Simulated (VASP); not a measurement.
# Ba in VASP: notebook

The runs below take Ba through single point, with PBE.

All numbers are computed with VASP 6.6.1; they aren't measurements. Logs are shortened: lines on timing, memory, paths and dates and some standing lists are left out, and cuts for length are marked.

**1. The cell of the first run**

The cell holds a slab with vacuum, 3 atoms: a = 7.106 Å, b = 7.106 Å, c = 22.901 Å, α = 90.00°, β = 90.00°, γ = 120.00°.

**2. Single point, PBE**

Input file INCAR:

```
ALGO = Normal ; DIPOL = 0.5 0.5 0.500
EDIFF = 1E-7 ; ENCUT = 520
GGA = PE ; IDIPOL = 3
ISIF = 2 ; ISMEAR = -1
LASPH = T ; LCHARG = T
LDIPOL = T ; LELF = T
LREAL = F ; LVACPOTAV = T
LVHAR = T ; LWAVE = F
NBANDS = 22 ; NELM = 80
PREC = Accurate ; SIGMA = 0.1
```

Input file KPOINTS:

```
k-points
0
Gamma
  6 6 1
```

Input file POSCAR:

```
Ba
1.0
    7.1064158584      0.0000000000      0.0000000000
   -3.5532079292      6.1543366632      0.0000000000
    0.0000000000      0.0000000000     22.9012000000
Ba
3
Direct
    0.1666666665      0.3333333335      0.4366587314
    0.5000000005      0.9999999995      0.4999999998
    0.8333333335      0.6666666665      0.5633412686
```

Potentials or basis: VASP PAW PBE potentials, release 64 (Ba_sv).

On the command line:

```console
> cat potpaw_PBE.64/Ba_sv/POTCAR > POTCAR
> mpirun -np 1 vasp_std > vasp.out
```

OUTCAR:

```text
EDIFF = 1E-7
   ENCUT = 520
   GGA = PE
   ISIF = 2
   ISMEAR = -1
   LASPH = T
   LREAL = F
   NELM = 80
   PREC = Accurate

 ion  position               nearest neighbor table
   1  0.167  0.333  0.437-   2 4.35   2 4.35   2 4.35
   2  0.500  1.000  0.500-   1 4.35   1 4.35   3 4.35   3 4.35   3 4.35   1 4.35
   3  0.833  0.667  0.563-   2 4.35   2 4.35   2 4.35

  LATTYP: Found a hexagonal cell.
 ALAT       =     7.1064158584
 C/A-ratio  =     3.2226090418

  Lattice vectors:

 A1 = (   7.1064158584,   0.0000000000,   0.0000000000)
 A2 = (  -3.5532079292,   6.1543366632,   0.0000000000)
 A3 = (   0.0000000000,   0.0000000000,  22.9012000000)

Analysis of symmetry for initial positions (statically):
=====================================================================
 Subroutine PRICEL returns:
 Original cell was already a primitive cell.

 Routine SETGRP: Setting up the symmetry group for a
 hexagonal supercell.

 Subroutine GETGRP returns: Found 12 space group operations
 (whereof  4 operations were pure point group operations)
 out of a pool of 24 trial point group operations.

The static configuration has the point symmetry C_2h.
 The point group associated with its full space group is D_3d.

Analysis of symmetry for dynamics (positions and initial velocities):
=====================================================================
 Subroutine PRICEL returns:
 Original cell was already a primitive cell.

 Routine SETGRP: Setting up the symmetry group for a
 hexagonal supercell.

 Subroutine GETGRP returns: Found 12 space group operations
 (whereof  4 operations were pure point group operations)
 out of a pool of 24 trial point group operations.

The dynamic configuration has the point symmetry C_2h.
 The point group associated with its full space group is D_3d.

 Subroutine INISYM returns: Found 12 space group operations
 (whereof  4 operations are pure point group operations),
 and found     1 'primitive' translations

----------------------------------------------------------------------------------------

                                     Primitive cell

  volume of cell :    1001.5903

  direct lattice vectors                    reciprocal lattice vectors
     7.106415858  0.000000000  0.000000000     0.140717912  0.081243524  0.000000000
    -3.553207929  6.154336663  0.000000000     0.000000000  0.162487049  0.000000000
     0.000000000  0.000000000 22.901200000     0.000000000  0.000000000  0.043665834

  length of vectors
     7.106415858  7.106415858 22.901200000     0.162487049  0.162487049  0.043665834

  position of ions in fractional coordinates (direct lattice)
     0.166666666  0.333333334  0.436658731
     0.500000001  0.999999999  0.500000000
     0.833333334  0.666666666  0.563341269

  ion indices of the primitive-cell ions
   primitive index   ion index
                 1           1
                 2           2
                 3           3

----------------------------------------------------------------------------------------

 KPOINTS: k-points

Automatic generation of k-mesh.
 Grid dimensions read from file:
 generate k-points for:    6    6    1

 Generating k-lattice:

  Cartesian coordinates                     Fractional coordinates (reciprocal lattice)
     0.023452985  0.013540587  0.000000000     0.166666667  0.000000000  0.000000000
     0.000000000  0.027081175  0.000000000     0.000000000  0.166666667  0.000000000
     0.000000000  0.000000000  0.043665834     0.000000000  0.000000000  1.000000000

  Length of vectors
     0.027081175  0.027081175  0.043665834

  Shift w.r.t. Gamma in fractional coordinates (k-lattice)
     0.000000000  0.000000000  0.000000000

 Subroutine IBZKPT returns following result:
 ===========================================

 Found      7 irreducible k-points:

 Following reciprocal coordinates:
            Coordinates               Weight
  0.000000  0.000000  0.000000      1.000000
  0.166667  0.000000  0.000000      6.000000
  0.333333  0.000000  0.000000      6.000000
  0.500000  0.000000  0.000000      3.000000
  0.166667  0.166667  0.000000      6.000000
  0.333333  0.166667  0.000000     12.000000
  0.333333  0.333333  0.000000      2.000000
   k-points           NKPTS =      7   k-points in BZ     NKDIM =      7   number of bands    NBANDS=     22
   number of dos      NEDOS =    301   number of ions     NIONS =      3
   total plane-waves  NPLWV = 524880
   dimension x,y,z NGX =    54 NGY =   54 NGZ =  180
   dimension x,y,z NGXF=   108 NGYF=  108 NGZF=  360
   ions per type =               3
   NGX,Y,Z   is equivalent  to a cutoff of  12.63, 12.63, 13.07 a.u.
   NGXF,Y,Z  is equivalent  to a cutoff of  25.27, 25.27, 26.13 a.u.
 SYSTEM =  unknown system
   PREC   = accura    normal or accurate (medium, high low for compatibility)
   ISTART =      0    job   : 0-new  1-cont  2-samecut
   ICHARG =      2    charge: 1-file 2-atom 10-const
   ISPIN  =      1    spin polarized calculation?
   LNONCOLLINEAR =      F non collinear calculations
   LSORBIT =      F    spin-orbit coupling
   LASPH  =      T    aspherical Exc in radial PAW
   ENCUT  =  520.0 eV  38.22 Ry    6.18 a.u.  13.21 13.21 42.58*2*pi/ulx,y,z
   NELM   =     80;   NELMIN=  2; NELMDL= -5     # of ELM steps
   EDIFF  = 0.1E-06   stopping-criterion for ELM
   LREAL  =      F    real-space projection
   EDIFFG = 0.1E-05   stopping-criterion for IOM
   NSW    =      0    number of steps for IOM
   IBRION =     -1    ionic relax: 0-MD 1-quasi-New 2-CG
   NFREE  =      0    steps in history (QN), initial steepest desc. (CG)
   ISIF   =      2    stress and relaxation
   ISYM   =      2    0-nonsym 1-usesym 2-fastsym
   POTIM  = 0.5000    time-step for ionic-motion
   TEBEG  =    0.0;   TEEND  =   0.0 temperature during run
   PSTRESS=    0.0 pullay stress
   NELECT =      30.0000    total number of electrons
   NUPDOWN=      -1.0000    fix difference up-down
   EMIN   =  10.00;   EMAX   =-10.00  energy-range for DOS
   EFERMI =   0.00;   METHOD = LEGACY
   ISMEAR =    -1;   SIGMA  =   0.10  broadening in eV -4-tet -1-fermi 0-gaus
   EFERMI_NEDOS =   21; number of points for ismear=-14 and -15
   IALGO  =     38    algorithm
   IMIX   =      4    mixing-type and parameters
     AMIX     =   0.40;   BMIX     =  1.00
     AMIX_MAG =   1.60;   BMIX_MAG =  1.00
  volume/ion in A,a.u.               =     333.86      2253.02
  Fermi-wavevector in a.u.,A,eV,Ry     =   0.508415  0.960765  3.516916  0.258486
  Thomas-Fermi vector in A             =   1.520419
   LORBIT       =      0    0 simple, 1 ext, 2 COOP (PROOUT), +10 PAW based schemes
   GGA     = PE    functional components
   LHFCALC =     F    Hartree Fock is set to
   AEXX    =    0.0000 exact exchange contribution
   IVDW    =     0    specifies the selected vdW correction
   LEPSILON=     F    determine dielectric tensor
   LRPA    =     F    only Hartree local field effects (RPA)
 non-spin polarized calculation
  energy-cutoff  :      520.00
  volume of cell :     1001.59
 maximum number of plane-waves:     26983
 NGX is ok and might be reduce to    54
   NGX = 27   NGY = 27   NGZ = 85

 dipolmoment           0.000000      0.000000     -0.000000 electrons x Angstroem

 number of electron      29.9999998 magnetization

 dipolmoment           0.000000      0.000000      0.000000 electrons x Angstroem

 Free energy of the ion-electron system (eV)
  ---------------------------------------------------
  ext. energy  EPLUGINS =         0.00000000
  ---------------------------------------------------
  free energy    TOTEN  =        -3.44551120 eV

  energy without entropy =       -3.18252412  energy(sigma->0) =       -3.31401766

 E-fermi :  -1.5679     XC(G=0):  -2.2725

 val. band max:       -1.5959555802   @ k =   0.1667   0.1667   0.0000
 cond. band min:      -1.5542304994   @ k =   0.1667   0.0000   0.0000
 fundamental gap:      0.0417250807
 Fermi energy:        -1.5678614975

 k-point     1 :       0.0000    0.0000    0.0000
  band No.  band energies     occupation
      1     -31.3171      2.00000
      2     -31.3125      2.00000
      3     -30.9692      2.00000
      4     -16.5124      2.00000
      5     -16.4843      2.00000
      6     -16.4459      2.00000
[... 14 lines left out ...]
     21      -0.8268      0.00121
     22      -0.6655      0.00024

 k-point     2 :       0.1667    0.0000    0.0000
  band No.  band energies     occupation
      1     -31.3166      2.00000
      2     -31.3127      2.00000
      3     -30.9694      2.00000
      4     -16.5140      2.00000
      5     -16.4885      2.00000
      6     -16.4632      2.00000
[... 14 lines left out ...]
     21      -0.7510      0.00057
     22      -0.5569      0.00008

 k-point     3 :       0.3333    0.0000    0.0000
  band No.  band energies     occupation
      1     -31.3157      2.00000
      2     -31.3133      2.00000
      3     -30.9699      2.00000
      4     -16.5192      2.00000
      5     -16.4963      2.00000
      6     -16.4802      2.00000
[... 14 lines left out ...]
     21      -0.6213      0.00015
     22      -0.3760      0.00001

 k-point     4 :       0.5000    0.0000    0.0000
  band No.  band energies     occupation
      1     -31.3149      2.00000
      2     -31.3138      2.00000
      3     -30.9701      2.00000
      4     -16.5228      2.00000
      5     -16.4982      2.00000
      6     -16.4868      2.00000
[... 14 lines left out ...]
     21      -0.6463      0.00020
     22      -0.2263      0.00000

 k-point     5 :       0.1667    0.1667    0.0000
  band No.  band energies     occupation
      1     -31.3159      2.00000
      2     -31.3131      2.00000
      3     -30.9698      2.00000
      4     -16.5168      2.00000
      5     -16.5003      2.00000
      6     -16.4620      2.00000
[... 14 lines left out ...]
     21      -0.6739      0.00026
     22      -0.4147      0.00002

 k-point     6 :       0.3333    0.1667    0.0000
  band No.  band energies     occupation
      1     -31.3150      2.00000
      2     -31.3137      2.00000
      3     -30.9701      2.00000
      4     -16.5208      2.00000
      5     -16.5096      2.00000
      6     -16.4659      2.00000
[... 14 lines left out ...]
     21      -0.6044      0.00013
     22      -0.3329      0.00001

 k-point     7 :       0.3333    0.3333    0.0000
  band No.  band energies     occupation
      1     -31.3143      2.00000
      2     -31.3143      2.00000
      3     -30.9703      2.00000
      4     -16.5185      2.00000
      5     -16.5185      2.00000
      6     -16.4417      2.00000
[... 14 lines left out ...]
     21      -0.6822      0.00028
     22      -0.1446      0.00000

------------------------ aborting loop because EDIFF is reached ----------------------------------------

  FORCE on cell =-STRESS in cart. coord.  units (eV):
  Direction    XX          YY          ZZ          XY          YZ          ZX
  --------------------------------------------------------------------------------------
  -------------------------------------------------------------------------------------
  Total       -0.7048578     -0.7048578     -0.6825410     -0.0000000      0.0000000     -0.0000000
  in kB       -1.1275142     -1.1275142     -1.0918154     -0.0000000      0.0000000     -0.0000000
  external PRESSURE =      -1.1156146 kB  Pullay stress =       0.0000000 kB

 VOLUME and BASIS-vectors are now :
 -----------------------------------------------------------------------------
  energy-cutoff  :      520.00
  volume of cell :     1001.59
      direct lattice vectors                 reciprocal lattice vectors
     7.106415858  0.000000000  0.000000000     0.140717912  0.081243524  0.000000000
    -3.553207929  6.154336663  0.000000000     0.000000000  0.162487049  0.000000000
     0.000000000  0.000000000 22.901200000     0.000000000  0.000000000  0.043665834

 POSITION                                       TOTAL-FORCE (eV/Angst)
 -----------------------------------------------------------------------------------
     -0.00000      2.05145     10.00001         0.000000     -0.000000      0.234347
      0.00000      6.15434     11.45060        -0.000000      0.000000      0.000000
      3.55321      4.10289     12.90119        -0.000000      0.000000     -0.234347
 -----------------------------------------------------------------------------------
    total drift:                               -0.000001      0.000001      0.000005

  FREE ENERGIE OF THE ION-ELECTRON SYSTEM (eV)
  ---------------------------------------------------
  free  energy   TOTEN  =        -3.4455112009 eV

  energy  without entropy=       -3.1825241179  energy(sigma->0) =       -3.31401766

 vacuum level on the upper side and lower side of the slab         0.867         0.867
```

It took 7.9 min on 1 thread of AMD EPYC 7R43 (Zen 3), shared host; peak memory 0.91 GiB.

Results:

```
Free energy            : -3.4455 eV
Largest force          : 0.234 eV/Å
Band gap on the k mesh : zero (band 15 reaches -1.50 eV, above the bottom of band 16 at -1.51 eV)
```

Forces on the atoms (eV/Å):
```
Ba   0.000  0.000  0.234
Ba   0.000  0.000  0.000
Ba   0.000  0.000 -0.234
```

Levels at points of the mesh, in eV from the Fermi level:
| k point | band 11 | band 12 | band 13 | band 14 | band 15 | band 16 | band 17 | band 18 | band 19 | band 20 |
| --- | --- | --- | --- | --- | --- | --- | --- | --- | --- | --- |
| (0.00, 0.00, 0.00) | -14.49 | -14.49 | -2.00 | -0.31 | 0.07 | 0.07 | 0.67 | 0.67 | 0.73 | 0.73 |
| (0.50, 0.00, 0.00) | -14.50 | -14.47 | -0.96 | -0.73 | -0.17 | 0.08 | 0.57 | 0.60 | 0.60 | 0.75 |

Caveat: spin-orbit coupling is left out, which moves the levels of the heavy elements.

**3. Single point, PBE**

Input file INCAR:

```
PREC = Accurate
ENCUT = 520
EDIFF = 1E-6
ISMEAR = -1
SIGMA = 0.1
LREAL = F
LASPH = T
NELM = 100
ALGO = Normal
ISIF = 2
LWAVE = F
LCHARG = T
LDIPOL = T
IDIPOL = 3
DIPOL = 0.5 0.5 0.500
GGA = PE
LELF = T
LVHAR = T
LVACPOTAV = T
NBANDS = 22
```

Input file KPOINTS:

```
regular mesh
0
Gamma
  6 6 1
```

Input file POSCAR:

```
Ba
1.0
    7.1064158584      0.0000000000      0.0000000000
   -3.5532079292      6.1543366632      0.0000000000
    0.0000000000      0.0000000000     22.9012000000
Ba
3
Direct
    0.1666666667      0.3333333333      0.4605921617
    0.5000000000      1.0000000000      0.4999998721
    0.8333333333      0.6666666667      0.5394079660
```

Potentials or basis: VASP PAW PBE potentials, release 64 (Ba_sv).

On the command line:

```console
> cat potpaw_PBE.64/Ba_sv/POTCAR > POTCAR
> mpirun -np 1 vasp_std > vasp.out
```

Wall time 7 min (1 thread of AMD EPYC 7R43 (Zen 3), shared host); peak memory 0.9 GiB.

The run converged. Its results:

| Quantity | Value |
| --- | --- |
| Free energy | -3.5743 eV |
| Largest force | 0.006 eV/Å |
| Band gap on the k mesh | zero (band 15 reaches -1.53 eV, above the bottom of band 16 at -1.55 eV) |

Forces in eV/Å, atoms in the order of the input:
```
Ba   0.000  0.000 -0.006
Ba   0.000  0.000  0.000
Ba   0.000  0.000  0.006
```

Levels at points of the mesh, in eV from the Fermi level:
| k point | band 12 | band 13 | band 14 | band 15 | band 16 | band 17 | band 18 | band 19 |
| --- | --- | --- | --- | --- | --- | --- | --- | --- |
| (0.00, 0.00, 0.00) | -14.21 | -2.07 | 0.00 | 0.09 | 0.09 | 0.58 | 0.58 | 0.72 |
| (0.50, 0.00, 0.00) | -14.23 | -0.87 | -0.73 | -0.38 | 0.07 | 0.45 | 0.46 | 0.76 |

Caveat: spin-orbit coupling is left out, which moves the levels of the heavy elements.
